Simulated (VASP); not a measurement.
Set up this calculation in VASP 6.6.1, as the native input.

```
Task                   : single point
Functional             : PBEsol
Potentials or basis    : VASP PAW PBE potentials, release 64 (Pb_d, Au)
Cutoff                 : 520 eV
k mesh                 : 8 × 8 × 8
Occupations            : gaussian, width 0.3 eV
Spin                   : no spin polarisation
Dipole correction      : no
Further INCAR settings : ALGO = Normal; EDIFF = 1e-06; NBANDS = 45
```

The structure of PbAu2 lies in POSCAR:

```
PbAu2
1.0
    0.0000000000      3.9770396870      3.9770396870
    3.9770396870      0.0000000000      3.9770396870
    3.9770396870      3.9770396870      0.0000000000
Pb Au
2 4
Direct
    0.0000000000      0.0000000000      0.0000000000
    0.2500000000      0.2500000000      0.2500000000
    0.6250000000      0.6250000000      0.6250000000
    0.1250000000      0.6250000000      0.6250000000
    0.6250000000      0.6250000000      0.1250000000
    0.6250000000      0.1250000000      0.6250000000
```

One way to write it, as run:

INCAR

```
  PREC = Accurate
  ENCUT = 520
  EDIFF = 1E-6
  ISMEAR = 0
  SIGMA = 0.3
  LREAL = False
  LASPH = True
  NELM = 100
  ALGO = Normal
  ISIF = 2
  LWAVE = False
  LCHARG = False
  GGA = PS
  NBANDS = 45
```

KPOINTS

```
Automatic mesh
0
Gamma
  8 8 8
```

Potentials or basis: VASP PAW PBE potentials, release 64 (Pb_d, Au).

Run with:

```console
$ cat potpaw_PBE.64/Pb_d/POTCAR potpaw_PBE.64/Au/POTCAR > POTCAR
$ mpirun -np 1 vasp_std > vasp.out
```

It gave:

* Pressure: -0.2 GPa

Caveat: so wide a smearing shifts energies and pressures; the PAW data sets were made with another functional, which shifts forces and pressure a little.

Wall time 67 s on 1 thread of AMD EPYC 9R45 96-Core Processor (Zen 5), with other jobs on the host, peak memory 0.29 GiB.
